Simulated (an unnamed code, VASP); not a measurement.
## One calculation of Fe, two programs

File INCAR:

```
ALGO = Normal
EDIFF = 1E-6
EDIFFG = -0.01
ENCUT = 600
GGA = PS
IBRION = 2
ISIF = 3
ISMEAR = -1
LASPH = True
LCHARG = False
LREAL = False
LWAVE = False
NELM = 60
NSW = 80
PREC = Accurate
SIGMA = 0.1
```

File KPOINTS:

```
k-points
0
Gamma
  9 9 13
```

The input POSCAR:

```
Fe
1.0
    4.0524593180      0.0000000000      0.0000000000
   -2.0262296590      3.5095327172      0.0000000000
    0.0000000000      0.0000000000      2.4841575619
Fe
3
Direct
    0.0000000000      0.0000000000      0.0000000000
    0.3333333333      0.6666666667      0.5000000000
    0.6666666667      0.3333333333      0.5000000000
```

Input for the unnamed code:

```yaml
crystal:
  lattice:
    - [4.052459318, 0.0, 0.0]
    - [-2.026229659, 3.5095327172, 0.0]
    - [0.0, 0.0, 2.4841575619]
  atoms:
    - { symbol: Fe, position: [0.0, 0.0, 0.0] }
    - { symbol: Fe, position: [0.3333333333, 0.6666666667, 0.5] }
    - { symbol: Fe, position: [0.6666666667, 0.3333333333, 0.5] }
hamiltonian:
  xc: pbesol
  pseudopotentials:
    kind: paw
    paw:
      Fe: "pseudopotentials/Fe.paw"
basis:
  ecutwfc: 420
  fft_grid_basis: typed
kpoints:
  mp_grid: { grid: [9, 9, 13], shift: [0, 0, 0] }
magnetization:
  spin_polarized: false
scf:
  occupations: { method: fermi_dirac, width: 0.1 }
relax:
  max_steps: 60
  f_tol: 0.01
  cell: {}
output:
  write_density: true
  write_potential: true
  elf: true
  volumetric_format: npy
```

Alike in both runs: task relaxation of cell and atoms; functional PBEsol; k mesh 9 × 9 × 13; occupations fermi-dirac, width 0.1 eV; no spin polarisation.

|  | VASP | unnamed code |
| --- | --- | --- |
| version | VASP 6.6.1 | unnamed code |
| potentials or method | VASP PAW PBE potentials, release 64 (Fe), cutoff 600 eV | plane waves (420 eV) with PAW, scalar-relativistic |
| valence electrons in the cell | 24 | 48 |

VASP gave:

| Item | Value |
| --- | --- |
| relaxed volume (Å³/atom) | 10.00 |
| relaxed length of the cell vector where the two differ most in proportion (Å) | 3.807 |

Which values does the unnamed code return?

Relaxed volume (Å³/atom): 10.03; relaxed length of the cell vector where the two differ most in proportion (Å): 3.809.

VASP's potentials were made for PBE, not for PBEsol, and the unnamed code warns of the same on its side. VASP's potentials hold 24 valence electrons a cell and the unnamed code's 48, so a difference there can come from the potentials and not from the codes.

Noted on VASP's run: the volume moved by over 15 %.

Time and hardware:

|  | unnamed code | VASP |
| --- | --- | --- |
| wall time | 20 s | not given |
| run on | 2 threads | 1 core |
| processor | Intel Xeon Platinum 8488C (Sapphire Rapids) | Intel Xeon 8259CL |
| launch command | `dft run input.yaml --threads 2 --pin off --max-ram 5120MiB --backend cpu --events-out ev --progress --plain --runs-dir out` | `mpirun -np 1 vasp_std > vasp.out` |

Each time is that of a single run on a shared host, so it is rough. The unnamed code's time covers its whole relaxation, of 6 steps. The unnamed code was a development build.
